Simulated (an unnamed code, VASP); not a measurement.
# One calculation of As, two programs

```
CELL_PARAMETERS angstrom
3.57090 0.00000 0.00000
-1.78545 3.09249 0.00000
0.00000 0.00000 26.60000
ATOMIC_POSITIONS crystal
As 0.33333 0.66667 0.26319
As 0.66667 0.33333 0.31576
```

Alike in both runs: functional PBE; dispersion D3(BJ); k mesh 12 × 12 × 1; occupations gaussian, width 0.03 eV; no spin polarisation.

The unnamed code relaxed the structure, and its values are those at the end. VASP's run is a single point on that final structure, the one shown.

|  | VASP | unnamed code |
| --- | --- | --- |
| version | VASP 6.6.1 | unnamed code |
| potentials or method | VASP PAW PBE potentials, release 64 (As_d) | scalar-relativistic, plane waves, PAW |
| plane-wave cutoff (eV) | 400 | 420 |
| valence electrons in the cell | 30 | 30 |

```tsv
	VASP	unnamed code	unnamed code less VASP
gap on the k mesh at the Fermi level (eV)	1.55	1.54	-0.006
least direct gap on the mesh (eV)	2.04	2.05	+0.002
rms of the force components (eV/Å)	0.013	0.001	-0.0123
```

The unnamed code's warnings: slab cell height set, structure snapped to symmetry.

How long it took:

- unnamed code: 8.7 s of wall time on 4 threads of an Arm Neoverse V2, started by `dft run input.yaml --threads 4 --pin off --max-ram 10240MiB --backend cpu --events-out ev --progress --plain --runs-dir out`.

Each time is that of a single run on a host shared with other jobs, which can slow it. The unnamed code's time covers its whole relaxation, of 5 steps. The unnamed code was a development build.
